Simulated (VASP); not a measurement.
# Pd (Fm-3m) in VASP: further runs

Runs on Pd. Level: LDA. Tasks: single point.

All numbers are computed with VASP 6.6.1; they aren't measurements. Logs are shortened: lines on timing, memory, paths and dates and some standing lists are left out, and cuts for length are marked.

## Step 1: The cell of the first run

The structure is cubic, space group Fm-3m (No. 225). Conventional cell: a = 3.257 Å, b = 3.257 Å, c = 3.257 Å, α = 90.00°, β = 90.00°, γ = 90.00°. Pd (site symmetry m-3m) has 12 Pd at 2.30 Å within 3.0 Å.

## Step 2: Single point, LDA (8.64 Å³/atom)

INCAR reads:

```
ALGO = Normal ; EDIFF = 1E-6
ENCUT = 500 ; GGA_COMPAT = False
ISIF = 2 ; ISMEAR = -1
LASPH = True ; LCHARG = False
LREAL = False ; LWAVE = False
NBANDS = 11 ; NELM = 120
PREC = Accurate ; SIGMA = 0.08
```

KPOINTS reads:

```
k-points
0
Gamma
  20 20 20
```

POSCAR reads:

```
Pd
1.0
    0.0000000000      1.6285068183      1.6285068183
    1.6285068183      0.0000000000      1.6285068183
    1.6285068183      1.6285068183      0.0000000000
Pd
1
Direct
    0.0000000000      0.0000000000      0.0000000000
```

Potentials or basis: VASP PAW LDA potentials, release 64 (Pd).

Command:

```
> cat potpaw_LDA.64/Pd/POTCAR > POTCAR
> mpirun -np 1 vasp_std > vasp.out
```

OUTCAR:

```text
EDIFF = 1E-6
   ENCUT = 500
   ISIF = 2
   ISMEAR = -1
   LASPH = True
   LREAL = False
   NELM = 120
   PREC = Accurate

 ion  position               nearest neighbor table
   1  0.000  0.000  0.000-

  LATTYP: Found a face centered cubic cell.
 ALAT       =     3.2570136366

  Lattice vectors:

 A1 = (   0.0000000000,   1.6285068183,   1.6285068183)
 A2 = (   1.6285068183,   0.0000000000,   1.6285068183)
 A3 = (   1.6285068183,   1.6285068183,   0.0000000000)

Analysis of symmetry for initial positions (statically):
=====================================================================
 Subroutine PRICEL returns:
 Original cell was already a primitive cell.

 Routine SETGRP: Setting up the symmetry group for a
 face centered cubic supercell.

 Subroutine GETGRP returns: Found 48 space group operations
 (whereof 48 operations were pure point group operations)
 out of a pool of 48 trial point group operations.

The static configuration has the point symmetry O_h .

Analysis of symmetry for dynamics (positions and initial velocities):
=====================================================================
 Subroutine PRICEL returns:
 Original cell was already a primitive cell.

 Routine SETGRP: Setting up the symmetry group for a
 face centered cubic supercell.

 Subroutine GETGRP returns: Found 48 space group operations
 (whereof 48 operations were pure point group operations)
 out of a pool of 48 trial point group operations.

The dynamic configuration has the point symmetry O_h .

 Subroutine INISYM returns: Found 48 space group operations
 (whereof 48 operations are pure point group operations),
 and found     1 'primitive' translations

----------------------------------------------------------------------------------------

                                     Primitive cell

  volume of cell :       8.6377

  direct lattice vectors                    reciprocal lattice vectors
     0.000000000  1.628506818  1.628506818    -0.307029725  0.307029725  0.307029725
     1.628506818  0.000000000  1.628506818     0.307029725 -0.307029725  0.307029725
     1.628506818  1.628506818  0.000000000     0.307029725  0.307029725 -0.307029725

  length of vectors
     2.303056429  2.303056429  2.303056429     0.531791083  0.531791083  0.531791083

  position of ions in fractional coordinates (direct lattice)
     0.000000000  0.000000000  0.000000000

  ion indices of the primitive-cell ions
[... 79 lines left out ...]
   NFREE  =      0    steps in history (QN), initial steepest desc. (CG)
   ISIF   =      2    stress and relaxation
   ISYM   =      2    0-nonsym 1-usesym 2-fastsym
   POTIM  = 0.5000    time-step for ionic-motion
   TEBEG  =    0.0;   TEEND  =   0.0 temperature during run
   PSTRESS=    0.0 pullay stress
   NELECT =      10.0000    total number of electrons
   NUPDOWN=      -1.0000    fix difference up-down
   EMIN   =  10.00;   EMAX   =-10.00  energy-range for DOS
   EFERMI =   0.00;   METHOD = LEGACY
   ISMEAR =    -1;   SIGMA  =   0.08  broadening in eV -4-tet -1-fermi 0-gaus
   EFERMI_NEDOS =   21; number of points for ismear=-14 and -15
   IALGO  =     38    algorithm
   IMIX   =      4    mixing-type and parameters
     AMIX     =   0.40;   BMIX     =  1.00
     AMIX_MAG =   1.60;   BMIX_MAG =  1.00
  volume/ion in A,a.u.               =       8.64        58.29
  Fermi-wavevector in a.u.,A,eV,Ry     =   1.718998  3.248434 40.204569  2.954952
  Thomas-Fermi vector in A             =   2.795706
   LORBIT       =      0    0 simple, 1 ext, 2 COOP (PROOUT), +10 PAW based schemes
   GGA     = CA    functional components
   LHFCALC =     F    Hartree Fock is set to
   AEXX    =    0.0000 exact exchange contribution
   IVDW    =     0    specifies the selected vdW correction
   LEPSILON=     F    determine dielectric tensor
   LRPA    =     F    only Hartree local field effects (RPA)
 non-spin polarized calculation
  energy-cutoff  :      500.00
  volume of cell :        8.64
 maximum number of plane-waves:       229
 NGX is ok and might be reduce to    18

 number of electron      10.0000000 magnetization

 Free energy of the ion-electron system (eV)
  ---------------------------------------------------
  ext. energy  EPLUGINS =         0.00000000
  ---------------------------------------------------
  free energy    TOTEN  =        -2.24908567 eV

  energy without entropy =       -2.22910052  energy(sigma->0) =       -2.23909310

 E-fermi :  22.1950     XC(G=0): -17.0289

 val. band max:       22.1901139520   @ k =  -0.3500   0.0500   0.0000
 cond. band min:      22.2036477419   @ k =   0.5000   0.5000   0.0000
 fundamental gap:      0.0135337898
 Fermi energy:        22.1950257075

 k-point     1 :       0.0000    0.0000    0.0000
  band No.  band energies     occupation
      1      10.0635      2.00000
      2      15.4591      2.00000
      3      15.4591      2.00000
      4      15.4591      2.00000
      5      19.3142      2.00000
      6      19.3142      2.00000
      7      37.3521      0.00000
      8      45.4033      0.00000
      9      45.5997      0.00000
     10      45.5997      0.00000
     11      45.5997      0.00000
[... 309 lines left out ...]
 k-point    24 :      -0.3500    0.0500    0.0000
  band No.  band energies     occupation
      1      11.3346      2.00000
      2      15.5065      2.00000
      3      15.6503      2.00000
      4      18.8411      2.00000
      5      20.6937      2.00000
      6      22.1901      1.03069
      7      36.5157      0.00000
      8      40.4280      0.00000
      9      45.4568      0.00000
     10      48.7148      0.00000
     11      50.3267      0.00000

 [... further k-points ...]

------------------------ aborting loop because EDIFF is reached ----------------------------------------

  FORCE on cell =-STRESS in cart. coord.  units (eV):
  Direction    XX          YY          ZZ          XY          YZ          ZX
  --------------------------------------------------------------------------------------
  -------------------------------------------------------------------------------------
  Total       21.8277334     21.8277334     21.8277334      0.0000000      0.0000000     -0.0000000
  in kB     4048.7455524   4048.7455524   4048.7455524      0.0000000      0.0000000     -0.0000000
  external PRESSURE =    4048.7455524 kB  Pullay stress =       0.0000000 kB

 VOLUME and BASIS-vectors are now :
 -----------------------------------------------------------------------------
  energy-cutoff  :      500.00
  volume of cell :        8.64
      direct lattice vectors                 reciprocal lattice vectors
     0.000000000  1.628506818  1.628506818    -0.307029725  0.307029725  0.307029725
     1.628506818  0.000000000  1.628506818     0.307029725 -0.307029725  0.307029725
     1.628506818  1.628506818  0.000000000     0.307029725  0.307029725 -0.307029725

 POSITION                                       TOTAL-FORCE (eV/Angst)
 -----------------------------------------------------------------------------------
      0.00000      0.00000      0.00000         0.000000      0.000000      0.000000
 -----------------------------------------------------------------------------------
    total drift:                                0.000000     -0.000000      0.000000

  FREE ENERGIE OF THE ION-ELECTRON SYSTEM (eV)
  ---------------------------------------------------
  free  energy   TOTEN  =        -2.2490856712 eV

  energy  without entropy=       -2.2291005228  energy(sigma->0) =       -2.23909310
```

OSZICAR:

```text
N       E                     dE             d eps       ncg     rms          rms(c)
DAV:   1     0.459311770203E+02    0.45931E+02   -0.52490E+03  5715   0.885E+02
DAV:   2    -0.227069129792E+01   -0.48202E+02   -0.46828E+02  6253   0.203E+02
DAV:   3    -0.274896163073E+01   -0.47827E+00   -0.47715E+00  7000   0.212E+01
DAV:   4    -0.275008692150E+01   -0.11253E-02   -0.11252E-02  6940   0.103E+00
DAV:   5    -0.275009160554E+01   -0.46840E-05   -0.46845E-05  7237   0.585E-02    0.372E+01
DAV:   6    -0.241348245012E+01    0.33661E+00   -0.12514E-01  6439   0.305E+00    0.214E+01
DAV:   7    -0.225105292954E+01    0.16243E+00   -0.92645E-02  6619   0.225E+00    0.137E+00
DAV:   8    -0.224903805744E+01    0.20149E-02   -0.73959E-03  6429   0.943E-01    0.108E-01
DAV:   9    -0.224906881011E+01   -0.30753E-04   -0.33789E-05  7552   0.584E-02    0.279E-02
DAV:  10    -0.224908578420E+01   -0.16974E-04   -0.64182E-06  8440   0.168E-02    0.411E-03
DAV:  11    -0.224908567116E+01    0.11304E-06   -0.71507E-08  4031   0.266E-03
   1 F= -.22490857E+01 E0= -.22390931E+01  d E =-.199851E-01
```

Wall time 21 s (1 thread of Intel Xeon 8481C, shared host); peak memory 0.13 GiB.

Results:

```yaml
Free_energy: -2.2491 eV
Pressure: 404.9 GPa
Band_gap_on_the_k_mesh: zero (bands 5 and 6 overlap by 4.00 eV)
```

Caveat: the cell stands under pressure.

## Step 3: Single point, LDA

INCAR reads:

```
SYSTEM = Pd
PREC = Accurate ; ENCUT = 500
EDIFF = 1E-6 ; ISMEAR = -1
SIGMA = 0.08 ; LREAL = .False.
LASPH = .True. ; NELM = 120
ALGO = Normal ; ISIF = 2
LWAVE = .False. ; LCHARG = .False.
GGA = CA ; NBANDS = 11
GGA_COMPAT = .False.
```

KPOINTS reads:

```
Automatic mesh
0
Gamma
  20 20 20
  0 0 0
```

POSCAR reads:

```
Pd
1.0
    0.0000000000      1.6286404724      1.6286404724
    1.6286404724      0.0000000000      1.6286404724
    1.6286404724      1.6286404724      0.0000000000
Pd
1
Direct
    0.0000000000      0.0000000000      0.0000000000
```

Potentials or basis: VASP PAW LDA potentials, release 64 (Pd).

Command:

```
> cat potpaw_LDA.64/Pd/POTCAR > POTCAR
> mpirun -np 1 vasp_std > vasp.out
```

Run time: 17 s. Hardware: 1 thread of Intel Xeon 8481C, shared host; peak memory 0.13 GiB.

It converged, with:

* Free energy: -2.2545 eV
* Pressure: 404.4 GPa
* Band gap on the k mesh: zero (bands 5 and 6 overlap by 4.00 eV)

Levels at points of the mesh, in eV from the Fermi level:
```tsv
k point	band 1	band 2	band 3	band 4	band 5	band 6	band 7	band 8	band 9	band 10
(0.00, 0.00, 0.00)	-12.13	-6.73	-6.73	-6.73	-2.88	-2.88	15.16	23.21	23.40	23.40
(0.50, 0.00, 0.00)	-11.38	-6.93	-6.93	-0.03	0.03	0.03	13.37	14.89	23.26	25.00
(0.50, 0.50, 0.00)	-12.32	-11.78	0.01	0.84	0.84	3.81	15.81	15.81	18.11	23.20
```

Caveat: the cell stands under pressure.
